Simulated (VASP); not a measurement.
# Re (R-3m) in VASP: a series of runs, part 2 of 2

VASP 6.6.1.

**3. Electric field gradients, PBEsol (14.52 Å³/atom)**

This run uses another cell than the first one, of 14.52 Å³/atom.

The input, INCAR:

```
ALGO = Normal ; EDIFF = 1E-8
ENCUT = 410 ; GGA = PS
GGA_COMPAT = False ; ISIF = 2
ISMEAR = -1 ; LASPH = True
LCHARG = False ; LEFG = True
LREAL = False ; LWAVE = False
NBANDS = 30 ; NELM = 120
PREC = Accurate ; SIGMA = 0.05
```

The input, KPOINTS:

```
k-points
0
Gamma
  15 15 15
```

The input, POSCAR:

```
Re
1.0
    1.3746347977      0.7936457705      6.6536496326
   -1.3746347977      0.7936457705      6.6536496326
    0.0000000000     -1.5872915410      6.6536496326
Re
3
Direct
    0.0000000000      0.0000000000      0.0000000000
    0.2221738800      0.2221738800      0.2221738800
    0.7778261200      0.7778261200      0.7778261200
```

Potentials or basis: VASP PAW PBE potentials, release 64 (Re_sv_GW).

Started as:

```bash
> cat potpaw_PBE.64/Re_sv_GW/POTCAR > POTCAR
> mpirun -np 1 vasp_std > vasp.out
```

OUTCAR:

```text
EDIFF = 1E-8
   ENCUT = 410
   GGA = PS
   ISIF = 2
   ISMEAR = -1
   LASPH = True
   LREAL = False
   NELM = 120
   PREC = Accurate

 ion  position               nearest neighbor table
   1  0.000  0.000  0.000-   3 2.73   3 2.73   2 2.73   2 2.73   3 2.73   2 2.73
   2  0.222  0.222  0.222-   3 2.73   3 2.73   3 2.73   1 2.73   1 2.73   1 2.73
   3  0.778  0.778  0.778-   2 2.73   2 2.73   2 2.73   1 2.73   1 2.73   1 2.73

  LATTYP: Found a trigonal (rhomboedric) cell.
 ALAT       =     6.8403616768
 COS(alpha) =     0.9192306603

  Lattice vectors:

 A1 = (   1.3746347977,   0.7936457705,   6.6536496326)
 A2 = (  -1.3746347977,   0.7936457705,   6.6536496326)
 A3 = (   0.0000000000,  -1.5872915410,   6.6536496326)

Analysis of symmetry for initial positions (statically):
=====================================================================
 Subroutine PRICEL returns:
 Original cell was already a primitive cell.

 Routine SETGRP: Setting up the symmetry group for a
 trigonal (rhombohedral) supercell.

 Subroutine GETGRP returns: Found 12 space group operations
 (whereof 12 operations were pure point group operations)
 out of a pool of 12 trial point group operations.

The static configuration has the point symmetry D_3d.

Analysis of symmetry for dynamics (positions and initial velocities):
=====================================================================
 Subroutine PRICEL returns:
 Original cell was already a primitive cell.

 Routine SETGRP: Setting up the symmetry group for a
 trigonal (rhombohedral) supercell.

 Subroutine GETGRP returns: Found 12 space group operations
 (whereof 12 operations were pure point group operations)
 out of a pool of 12 trial point group operations.

The dynamic configuration has the point symmetry D_3d.

 Subroutine INISYM returns: Found 12 space group operations
 (whereof 12 operations are pure point group operations),
 and found     1 'primitive' translations

----------------------------------------------------------------------------------------

                                     Primitive cell

  volume of cell :      43.5537

  direct lattice vectors                    reciprocal lattice vectors
     1.374634798  0.793645770  6.653649633     0.363732972  0.210001329  0.050097819
    -1.374634798  0.793645770  6.653649633    -0.363732972  0.210001329  0.050097819
     0.000000000 -1.587291541  6.653649633     0.000000000 -0.420002658  0.050097819

  length of vectors
     6.840361677  6.840361677  6.840361677     0.422979934  0.422979934  0.422979934

  position of ions in fractional coordinates (direct lattice)
     0.000000000  0.000000000  0.000000000
     0.222173880  0.222173880  0.222173880
     0.777826120  0.777826120  0.777826120

  ion indices of the primitive-cell ions
   primitive index   ion index
                 1           1
                 2           2
                 3           3

----------------------------------------------------------------------------------------

 KPOINTS: k-points

[... 73 lines left out ...]
   ISIF   =      2    stress and relaxation
   ISYM   =      2    0-nonsym 1-usesym 2-fastsym
   POTIM  = 0.5000    time-step for ionic-motion
   TEBEG  =    0.0;   TEEND  =   0.0 temperature during run
   PSTRESS=    0.0 pullay stress
   NELECT =      45.0000    total number of electrons
   NUPDOWN=      -1.0000    fix difference up-down
   EMIN   =  10.00;   EMAX   =-10.00  energy-range for DOS
   EFERMI =   0.00;   METHOD = LEGACY
   ISMEAR =    -1;   SIGMA  =   0.05  broadening in eV -4-tet -1-fermi 0-gaus
   EFERMI_NEDOS =   21; number of points for ismear=-14 and -15
   IALGO  =     38    algorithm
   IMIX   =      4    mixing-type and parameters
     AMIX     =   0.40;   BMIX     =  1.00
     AMIX_MAG =   1.60;   BMIX_MAG =  1.00
  volume/ion in A,a.u.               =      14.52        97.97
  Fermi-wavevector in a.u.,A,eV,Ry     =   1.655023  3.127539 37.267716  2.739100
  Thomas-Fermi vector in A             =   2.743190
   LORBIT       =      0    0 simple, 1 ext, 2 COOP (PROOUT), +10 PAW based schemes
   GGA     = PS    functional components
   LHFCALC =     F    Hartree Fock is set to
   AEXX    =    0.0000 exact exchange contribution
   IVDW    =     0    specifies the selected vdW correction
   LEPSILON=     F    determine dielectric tensor
   LRPA    =     F    only Hartree local field effects (RPA)
 non-spin polarized calculation
  energy-cutoff  :      410.00
  volume of cell :       43.55
 maximum number of plane-waves:       844
 NGX is ok and might be reduce to    48

 number of electron      44.9999995 magnetization

 Free energy of the ion-electron system (eV)
  ---------------------------------------------------
  ext. energy  EPLUGINS =         0.00000000
  ---------------------------------------------------
  free energy    TOTEN  =       -45.06042404 eV

  energy without entropy =      -45.04010647  energy(sigma->0) =      -45.05026526

 E-fermi :  13.1860     XC(G=0): -14.4360

 val. band max:       13.1848547506   @ k =   0.1333   0.0667  -0.0000
 cond. band min:      13.1878190427   @ k =  -0.3333   0.3333   0.3333
 fundamental gap:      0.0029642921
 Fermi energy:        13.1859555922

 k-point     1 :       0.0000    0.0000    0.0000
  band No.  band energies     occupation
      1     -66.7448      2.00000
      2     -66.6349      2.00000
      3     -66.5945      2.00000
      4     -28.9431      2.00000
      5     -28.9025      2.00000
      6     -28.1294      2.00000
[... 781 lines left out ...]
     29      17.1050      0.00000
     30      18.1147      0.00000

 [... further k-points ...]
[... 5 lines left out ...]
  --------------------------------------------------------------------------------------
  -------------------------------------------------------------------------------------
  Total       -0.0394852     -0.0394852     -0.3077705      0.0000000      0.0000000      0.0000000
  in kB       -1.4525121     -1.4525121    -11.3217190      0.0000000      0.0000000      0.0000000
  external PRESSURE =      -4.7422478 kB  Pullay stress =       0.0000000 kB

 VOLUME and BASIS-vectors are now :
 -----------------------------------------------------------------------------
  energy-cutoff  :      410.00
  volume of cell :       43.55
      direct lattice vectors                 reciprocal lattice vectors
     1.374634798  0.793645770  6.653649633     0.363732972  0.210001329  0.050097819
    -1.374634798  0.793645770  6.653649633    -0.363732972  0.210001329  0.050097819
     0.000000000 -1.587291541  6.653649633     0.000000000 -0.420002658  0.050097819

 POSITION                                       TOTAL-FORCE (eV/Angst)
 -----------------------------------------------------------------------------------
      0.00000      0.00000      0.00000         0.000000     -0.000000     -0.000000
      0.00000      0.00000      4.43480         0.000000     -0.000000     -0.034555
      0.00000      0.00000     15.52615         0.000000      0.000000      0.034555
 -----------------------------------------------------------------------------------
    total drift:                                0.000000      0.000000     -0.000000

  FREE ENERGIE OF THE ION-ELECTRON SYSTEM (eV)
  ---------------------------------------------------
  free  energy   TOTEN  =       -45.0604240429 eV

  energy  without entropy=      -45.0401064732  energy(sigma->0) =      -45.05026526

 Electric field gradients (V/A^2)
---------------------------------------------------------------------
 ion       V_xx      V_yy      V_zz      V_xy      V_xz      V_yz
---------------------------------------------------------------------
   1      43.154    43.154   -86.308    -0.000    -0.000     0.000
   2      13.501    13.501   -27.002     0.000    -0.000    -0.000
   3      13.501    13.501   -27.002    -0.000    -0.000    -0.000
---------------------------------------------------------------------

 Electric field gradients after diagonalization (V/A^2)
 (convention: |V_zz| > |V_xx| > |V_yy|)
----------------------------------------------------------------------
 ion       V_xx      V_yy      V_zz     asymmetry (V_yy - V_xx)/ V_zz
----------------------------------------------------------------------
   1      43.154    43.154   -86.308       0.000
   2      13.501    13.501   -27.002       0.000
   3      13.501    13.501   -27.002       0.000
----------------------------------------------------------------------

           NMR quadrupolar parameters

 Cq : quadrupolar parameter    Cq=e*Q*V_zz/h
 eta: asymmetry parameters     (V_yy - V_xx)/ V_zz
 Q  : nuclear electric quadrupole moment in mb (millibarn)
----------------------------------------------------------------------
 ion       Cq(MHz)       eta       Q (mb)
----------------------------------------------------------------------
   1      -0.209       0.000       1.000
   2      -0.065       0.000       1.000
   3      -0.065       0.000       1.000
----------------------------------------------------------------------
```

OSZICAR:

```text
N       E                     dE             d eps       ncg     rms          rms(c)
[... 13 lines left out ...]
DAV:  14    -0.450604644298E+02    0.72678E-04   -0.85144E-05 23618   0.675E-02    0.567E-01
DAV:  15    -0.450604604036E+02    0.40262E-05   -0.24117E-06 23482   0.112E-02    0.523E-01
DAV:  16    -0.450604470875E+02    0.13316E-04   -0.69999E-06 22518   0.182E-02    0.407E-01
DAV:  17    -0.450604246737E+02    0.22414E-04   -0.55717E-05 22384   0.565E-02    0.360E-02
DAV:  18    -0.450604240170E+02    0.65669E-06   -0.28771E-06 24682   0.122E-02    0.402E-02
DAV:  19    -0.450604239691E+02    0.47876E-07   -0.85083E-07 22390   0.679E-03    0.136E-02
DAV:  20    -0.450604240528E+02   -0.83683E-07   -0.15597E-07 23144   0.274E-03    0.117E-02
DAV:  21    -0.450604240429E+02    0.99335E-08   -0.44646E-09 10770   0.573E-04
   1 F= -.45060424E+02 E0= -.45050265E+02  d E =-.203176E-01
```

It took 16 min on 1 thread of Intel Xeon 6975P-C (Granite Rapids), shared host; peak memory 0.5 GiB.

Results:

```yaml
Free_energy: -45.0604 eV
Pressure: -0.5 GPa
Largest_force: 0.035 eV/Å
Band_gap_on_the_k_mesh: zero (an odd number of electrons rules out a gap without spin polarisation)
Largest_electric_field_gradient_by_atom: Re -86.3, -27.0 (each value once) V/Å²
```

Forces on the atoms (eV/Å):
```
Re   0.000  0.000  0.000
Re   0.000  0.000 -0.035
Re   0.000  0.000  0.035
```

Stress tensor (GPa, compression positive):
```
-0.15  0.00  0.00
 0.00 -0.15  0.00
 0.00  0.00 -1.13
```

Electric field gradients, principal values (V/Å²):
| atom | least | middle | greatest (by size) |
| --- | --- | --- | --- |
| 1 Re | 43.154 | 43.154 | -86.308 |
| 2 Re | 13.501 | 13.501 | -27.002 |
| 3 Re | 13.501 | 13.501 | -27.002 |

Caveat: without QUAD_EFG the Cq values of the log hold for a quadrupole moment of 1 mb, not for the nuclei; the PAW data sets were made with another functional, which shifts forces and pressure a little; spin-orbit coupling is left out, which moves the levels of the heavy elements.
